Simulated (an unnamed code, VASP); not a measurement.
# TiAl3N4: VASP beside the unnamed code

```
CELL_PARAMETERS angstrom
-2.33817 2.33817 4.67635
2.33817 -2.33817 4.67635
2.33817 2.33817 -4.67635
ATOMIC_POSITIONS crystal
Ti 0.00000 0.00000 0.00000
Al 0.50000 0.50000 0.00000
Al 0.75000 0.25000 0.50000
Al 0.25000 0.75000 0.50000
N 0.75000 0.75000 0.00000
N 0.25000 0.25000 0.00000
N 0.50000 0.00000 0.50000
N 0.00000 0.50000 0.50000
```

Alike in both runs: task single point; functional PBE; k mesh 6 × 6 × 6; occupations gaussian, width 0.1 eV; collinear spin.

|  | VASP | unnamed code |
| --- | --- | --- |
| version | VASP 6.6.1 | unnamed code |
| potentials or method | VASP PAW PBE potentials, release 64 (Ti_sv, Al, N), cutoff 600 eV | scalar-relativistic, plane waves, PAW |
| valence electrons in the cell | 41 | 41 |

|  | VASP | unnamed code | unnamed code less VASP |
| --- | --- | --- | --- |
| gap on the k mesh at the Fermi level (eV) | none | none | - |
| rms of the force components (eV/Å) | 0.160 | 0.158 | -0.0021 |
| net moment per atom (μB) | 0.12 | 0.12 | 0.000 |
| size of the moment on the site where the two differ most (μB) | 0.79 | 0.70 | -0.085 |

Site moments also hang on the region over which each program counts them. Atom by atom the forces differ by 0.002 eV/Å (rms over components). A gap of «none» marks a metal or a gap that the smearing closes. The functional is the same, so the differences come from potentials, cutoffs and numerics.

How long it took:

- unnamed code: 7.1 s of wall time on 1 thread of an AMD EPYC 9R45 (Zen 5), started by `dft run input.yaml --threads 1 --pin off --max-ram 2560MiB --backend cpu --events-out ev --progress --plain --runs-dir out`.

Each time is that of a single run on a host shared with other jobs, which can slow it. A run may also have computed things that aren't shown. The unnamed code was a development build.
